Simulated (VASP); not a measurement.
# CdF2 in VASP: single point with PBEsol

Aim: the single point of CdF2 with PBEsol.

All numbers are computed with VASP 6.6.1; they aren't measurements. Logs are shortened: lines on timing, memory, paths and dates and some standing lists are left out, and cuts for length are marked.

## (1) The cell of the first run

The typed cell holds 12 atoms: a = 6.352 Å, b = 6.355 Å, c = 12.739 Å, α = 140.38°, β = 140.37°, γ = 57.38°.

## (2) Single point, PBEsol

INCAR

```
SYSTEM = CdF2
PREC     = Accurate       ! precision mode
ENCUT    = 520            ! plane-wave cutoff, eV
EDIFF    = 1E-7           ! SCF threshold, eV
ISMEAR   = -1             ! smearing method
SIGMA    = 0.05           ! smearing width, eV
LREAL    = .FALSE.        ! projectors in reciprocal space
LASPH    = .TRUE.         ! aspherical terms in the spheres
NELM     = 60             ! most SCF steps
ALGO     = Normal         ! electronic algorithm
ISIF     = 2              ! what is computed and relaxed
LWAVE    = .FALSE.        ! write WAVECAR
LCHARG   = .TRUE.         ! write CHGCAR
GGA      = PS             ! functional
LELF     = .TRUE.         ! ELF
LVHAR    = .TRUE.       
NBANDS   = 64             ! bands
```

KPOINTS

```
Automatic mesh
0
G
  4 4 4
  0 0 0
```

POSCAR

```
CdF2
1.0
   -2.1678786892      2.1432198483      5.5726099021
    2.1453956578     -2.1696198507      5.5740705711
    4.3338828478      4.3373098714    -11.1658037540
Cd F
4 8
Direct
    0.7557973244      0.2506936877      0.2533979883
    0.0025905217      0.0034632102      0.0031821110
    0.7557551724      0.2507367488      0.7533981330
    0.0025791687      0.0034209191      0.5031835274
    0.5511438328      0.0517300552      0.2537690016
    0.8041350935      0.7991587947      0.0039637501
    0.2072360727      0.2022455508      0.0027144300
    0.9544191378      0.4550134949      0.2527043453
    0.5511544846      0.0523674204      0.7540863226
    0.8043446066      0.7991372703      0.5040919715
    0.2071912465      0.2019658750      0.5025893045
    0.9538069522      0.4550048595      0.7523930044
```

Potentials or basis: VASP PAW PBE potentials, release 64 (Cd, F).

Started as:

```
$ cat potpaw_PBE.64/Cd/POTCAR potpaw_PBE.64/F/POTCAR > POTCAR
$ mpirun -np 1 vasp_std > vasp.out
```

OUTCAR:

```text
SYSTEM = CdF2
   PREC = Accurate
   ENCUT = 520
   EDIFF = 1E-7
   ISMEAR = -1
   LREAL = .FALSE.
   LASPH = .TRUE.
   NELM = 60
   ISIF = 2
   GGA = PS

 ion  position               nearest neighbor table
   1  0.756  0.251  0.253-  11 2.22   6 2.22   7 2.22  10 2.22   8 2.25   5 2.25   2 3.52   4 3.52
                             4 3.52   2 3.52
   2  0.003  0.003  0.003-   9 2.22   8 2.22   5 2.22  12 2.22   6 2.25   7 2.25   1 3.52   3 3.52
                             1 3.52   3 3.52
   3  0.756  0.251  0.753-   7 2.22  10 2.22  11 2.22   6 2.22  12 2.25   9 2.25   4 3.52   2 3.52
                             2 3.52   4 3.52
   4  0.003  0.003  0.503-   5 2.22  12 2.22   8 2.22   9 2.22  10 2.25  11 2.25   3 3.52   1 3.52
                             1 3.52   3 3.52
   5  0.551  0.052  0.254-   4 2.22   2 2.22   1 2.25
   6  0.804  0.799  0.004-   1 2.22   3 2.22   2 2.25
   7  0.207  0.202  0.003-   3 2.22   1 2.22   2 2.25
   8  0.954  0.455  0.253-   2 2.22   4 2.22   1 2.25
   9  0.551  0.052  0.754-   2 2.22   4 2.22   3 2.25
  10  0.804  0.799  0.504-   3 2.22   1 2.22   4 2.25
  11  0.207  0.202  0.503-   1 2.22   3 2.22   4 2.25
  12  0.954  0.455  0.752-   4 2.22   2 2.22   3 2.25

  LATTYP: Found a triclinic cell.
 ALAT       =     6.3519343865
 B/A-ratio  =     0.9602718713
 C/A-ratio  =     0.9598530585
 COS(alpha) =     0.0001064590
 COS(beta)  =     0.0055240360
 COS(gamma) =     0.4797079343

  Lattice vectors:

 A1 = (  -2.1678786892,   2.1432198483,   5.5726099021)
 A2 = (  -4.3132743470,   4.3128396990,  -0.0014606690)
 A3 = (  -4.3113998164,  -4.3109098690,   0.0191232808)

Analysis of symmetry for initial positions (statically):
=====================================================================
 Subroutine PRICEL returns:
 Original cell was already a primitive cell.

 Routine SETGRP: Setting up the symmetry group for a
 triclinic supercell.

 Subroutine GETGRP returns: Found  1 space group operations
 (whereof  1 operations were pure point group operations)
 out of a pool of  2 trial point group operations.

The static configuration has the point symmetry C_1 .

Analysis of symmetry for dynamics (positions and initial velocities):
=====================================================================
 Subroutine PRICEL returns:
 Original cell was already a primitive cell.

 Routine SETGRP: Setting up the symmetry group for a
 triclinic supercell.

 Subroutine GETGRP returns: Found  1 space group operations
 (whereof  1 operations were pure point group operations)
 out of a pool of  2 trial point group operations.

The dynamic configuration has the point symmetry C_1 .

 Subroutine INISYM returns: Found  1 space group operations
 (whereof  1 operations are pure point group operations),
 and found     1 'primitive' translations

----------------------------------------------------------------------------------------

                                     Primitive cell

  volume of cell :     207.2622

  direct lattice vectors                    reciprocal lattice vectors
    -2.167878689  2.143219848  5.572609902     0.000236793  0.232133180  0.090263074
     2.145395658 -2.169619851  5.574070571     0.232077562  0.000265700  0.090181541
     4.333882848  4.337309871-11.165803754     0.115973403  0.115985263  0.000508622

  length of vectors
     6.351934386  6.354544481 12.738523106     0.249064835  0.248983485  0.164020335

  position of ions in fractional coordinates (direct lattice)
     0.755797324  0.250693688  0.253397988
     0.002590522  0.003463210  0.003182111
     0.755755172  0.250736749  0.753398133
     0.002579169  0.003420919  0.503183527
     0.551143833  0.051730055  0.253769002
     0.804135094  0.799158795  0.003963750
     0.207236073  0.202245551  0.002714430
     0.954419138  0.455013495  0.252704345
     0.551154485  0.052367420  0.754086323
     0.804344607  0.799137270  0.504091972
     0.207191247  0.201965875  0.502589304
     0.953806952  0.455004860  0.752393004

  ion indices of the primitive-cell ions
   primitive index   ion index
                 1           1
                 2           2
                 3           3
                 4           4
                 5           5
                 6           6
                 7           7
                 8           8
                 9           9
                10          10
                11          11
                12          12

----------------------------------------------------------------------------------------

 KPOINTS: Automatic mesh

Automatic generation of k-mesh.
 Grid dimensions read from file:
 generate k-points for:    4    4    4

 Generating k-lattice:

  Cartesian coordinates                     Fractional coordinates (reciprocal lattice)
     0.000059198  0.058033295  0.022565768     0.250000000 -0.000000000  0.000000000
     0.058019391  0.000066425  0.022545385     0.000000000  0.250000000  0.000000000
     0.028993351  0.028996316  0.000127155    -0.000000000 -0.000000000  0.250000000

  Length of vectors
     0.062266209  0.062245871  0.041005084

  Shift w.r.t. Gamma in fractional coordinates (k-lattice)
     0.000000000  0.000000000  0.000000000

 Subroutine IBZKPT returns following result:
 ===========================================

 Found     36 irreducible k-points:

 Following reciprocal coordinates:
            Coordinates               Weight
  0.000000  0.000000  0.000000      1.000000
  0.250000  0.000000  0.000000      2.000000
  0.500000  0.000000  0.000000      1.000000
 -0.000000  0.250000  0.000000      2.000000
  0.250000  0.250000  0.000000      2.000000
  0.500000  0.250000  0.000000      2.000000
[... 16 lines left out ...]
  0.000000 -0.250000  0.250000      2.000000
  0.250000 -0.250000  0.250000      2.000000
 [... further k-points ...]
   k-points           NKPTS =     36   k-points in BZ     NKDIM =     36   number of bands    NBANDS=     64
   number of dos      NEDOS =    301   number of ions     NIONS =     12
   total plane-waves  NPLWV = 221184
   dimension x,y,z NGX =    48 NGY =   48 NGZ =   96
   dimension x,y,z NGXF=    96 NGYF=   96 NGZF=  192
   ions per type =               4   8
   NGX,Y,Z   is equivalent  to a cutoff of  12.56, 12.56, 12.53 a.u.
   NGXF,Y,Z  is equivalent  to a cutoff of  25.13, 25.12, 25.06 a.u.
 SYSTEM =  CdF2
   PREC   = accura    normal or accurate (medium, high low for compatibility)
   ISTART =      0    job   : 0-new  1-cont  2-samecut
   ICHARG =      2    charge: 1-file 2-atom 10-const
   ISPIN  =      1    spin polarized calculation?
   LNONCOLLINEAR =      F non collinear calculations
   LSORBIT =      F    spin-orbit coupling
   LASPH  =      T    aspherical Exc in radial PAW
   ENCUT  =  520.0 eV  38.22 Ry    6.18 a.u.  11.81 11.82 23.69*2*pi/ulx,y,z
   NELM   =     60;   NELMIN=  2; NELMDL= -5     # of ELM steps
   EDIFF  = 0.1E-06   stopping-criterion for ELM
   LREAL  =      F    real-space projection
   EDIFFG = 0.1E-05   stopping-criterion for IOM
   NSW    =      0    number of steps for IOM
   IBRION =     -1    ionic relax: 0-MD 1-quasi-New 2-CG
   NFREE  =      0    steps in history (QN), initial steepest desc. (CG)
   ISIF   =      2    stress and relaxation
   ISYM   =      2    0-nonsym 1-usesym 2-fastsym
   POTIM  = 0.5000    time-step for ionic-motion
   TEBEG  =    0.0;   TEEND  =   0.0 temperature during run
   PSTRESS=    0.0 pullay stress
   NELECT =     104.0000    total number of electrons
   NUPDOWN=      -1.0000    fix difference up-down
   EMIN   =  10.00;   EMAX   =-10.00  energy-range for DOS
   EFERMI =   0.00;   METHOD = LEGACY
   ISMEAR =    -1;   SIGMA  =   0.05  broadening in eV -4-tet -1-fermi 0-gaus
   EFERMI_NEDOS =   21; number of points for ismear=-14 and -15
   IALGO  =     38    algorithm
   IMIX   =      4    mixing-type and parameters
     AMIX     =   0.40;   BMIX     =  1.00
     AMIX_MAG =   1.60;   BMIX_MAG =  1.00
  volume/ion in A,a.u.               =      17.27       116.56
  Fermi-wavevector in a.u.,A,eV,Ry     =   1.300906  2.458356 23.025906  1.692356
  Thomas-Fermi vector in A             =   2.432074
   LORBIT       =      0    0 simple, 1 ext, 2 COOP (PROOUT), +10 PAW based schemes
   GGA     = PS    functional components
   LHFCALC =     F    Hartree Fock is set to
   AEXX    =    0.0000 exact exchange contribution
   IVDW    =     0    specifies the selected vdW correction
   LEPSILON=     F    determine dielectric tensor
   LRPA    =     F    only Hartree local field effects (RPA)
 non-spin polarized calculation
  energy-cutoff  :      520.00
  volume of cell :      207.26
 maximum number of plane-waves:      5612
   NGX = 23   NGY = 23   NGZ = 47

 number of electron     104.0000018 magnetization

 Free energy of the ion-electron system (eV)
  ---------------------------------------------------
  ext. energy  EPLUGINS =         0.00000000
  ---------------------------------------------------
  free energy    TOTEN  =       -45.64868031 eV

  energy without entropy =      -45.64868031  energy(sigma->0) =      -45.64868031

 E-fermi :  -1.8418     XC(G=0):  -8.8162

 val. band max:       -3.0463374052   @ k =  -0.2500  -0.2500   0.2500
 cond. band min:       0.0487068564   @ k =   0.0000   0.0000   0.0000
 fundamental gap:      3.0950442616
 Fermi energy:        -1.8417895282

 k-point     1 :       0.0000    0.0000    0.0000
  band No.  band energies     occupation
      1     -23.5374      2.00000
      2     -23.3081      2.00000
      3     -23.2242      2.00000
      4     -23.2242      2.00000
      5     -23.1909      2.00000
      6     -23.1907      2.00000
[... 56 lines left out ...]
     63       9.4427      0.00000
     64       9.4435      0.00000

 k-point     2 :       0.2500    0.0000    0.0000
  band No.  band energies     occupation
      1     -23.4774      2.00000
      2     -23.3526      2.00000
      3     -23.2953      2.00000
      4     -23.2091      2.00000
      5     -23.2026      2.00000
      6     -23.1508      2.00000
[... 1530 lines left out ...]
     63       8.8282      0.00000
     64       9.1074      0.00000

 [... further k-points ...]

------------------------ aborting loop because EDIFF is reached ----------------------------------------

  FORCE on cell =-STRESS in cart. coord.  units (eV):
  Direction    XX          YY          ZZ          XY          YZ          ZX
  --------------------------------------------------------------------------------------
  -------------------------------------------------------------------------------------
  Total        0.8759692      0.8864624      1.1210723      0.0023414      0.0125024      0.0083769
  in kB        6.7714126      6.8525271      8.6661075      0.0180995      0.0966459      0.0647549
  external PRESSURE =       7.4300157 kB  Pullay stress =       0.0000000 kB

 VOLUME and BASIS-vectors are now :
 -----------------------------------------------------------------------------
  energy-cutoff  :      520.00
  volume of cell :      207.26
      direct lattice vectors                 reciprocal lattice vectors
    -2.167878689  2.143219848  5.572609902     0.000236793  0.232133180  0.090263074
     2.145395658 -2.169619851  5.574070571     0.232077562  0.000265700  0.090181541
     4.333882848  4.337309871-11.165803754     0.115973403  0.115985263  0.000508622

 POSITION                                       TOTAL-FORCE (eV/Angst)
 -----------------------------------------------------------------------------------
     -0.00244      2.17500      2.77976        -0.000133      0.000118     -0.000193
      0.01560      0.01184     -0.00179        -0.000120      0.000091     -0.000004
      2.16468      4.34347     -2.80314        -0.000189      0.000092      0.000114
      2.18249      2.18057     -5.58501         0.000298     -0.000309      0.000158
      0.01597      2.16966      0.52612         0.000258     -0.000298     -0.031052
     -0.01158      0.00676      8.89144        -0.000066      0.000250     -0.030900
     -0.00360      0.01713      2.25187        -0.000109      0.000188      0.030865
      0.00231      2.15438      5.03324         0.000256     -0.000337      0.030752
      2.18563      4.33833     -5.05671        -0.000246     -0.000159     -0.030951
      2.15542      2.17647      3.30815        -0.000480      0.000047     -0.030867
      2.16229      2.18575     -3.33145         0.000058      0.000313      0.031071
      2.16921      4.32039     -0.54965         0.000473      0.000004      0.031007
 -----------------------------------------------------------------------------------
    total drift:                                0.000595      0.000164      0.000838

  FREE ENERGIE OF THE ION-ELECTRON SYSTEM (eV)
  ---------------------------------------------------
  free  energy   TOTEN  =       -45.6486803075 eV

  energy  without entropy=      -45.6486803074  energy(sigma->0) =      -45.64868031
```

It took 20 min on 1 thread of Intel Xeon 8481C, shared host; peak memory 0.67 GiB.

Results:

```
Free energy            : -45.6487 eV
Pressure               : 0.7 GPa
Largest force          : 0.031 eV/Å
Band gap on the k mesh : 3.10 eV
```

Forces on the atoms (eV/Å):
```
Cd   0.000  0.000  0.000
Cd   0.000  0.000  0.000
Cd   0.000  0.000  0.000
Cd   0.000  0.000  0.000
F    0.000  0.000 -0.031
F    0.000  0.000 -0.031
F    0.000  0.000  0.031
F    0.000  0.000  0.031
F    0.000  0.000 -0.031
F    0.000  0.000 -0.031
F    0.000  0.000  0.031
F    0.000  0.000  0.031
```

Caveat: the PAW data sets were made with another functional, which shifts forces and pressure a little. A k mesh can miss the band edges.
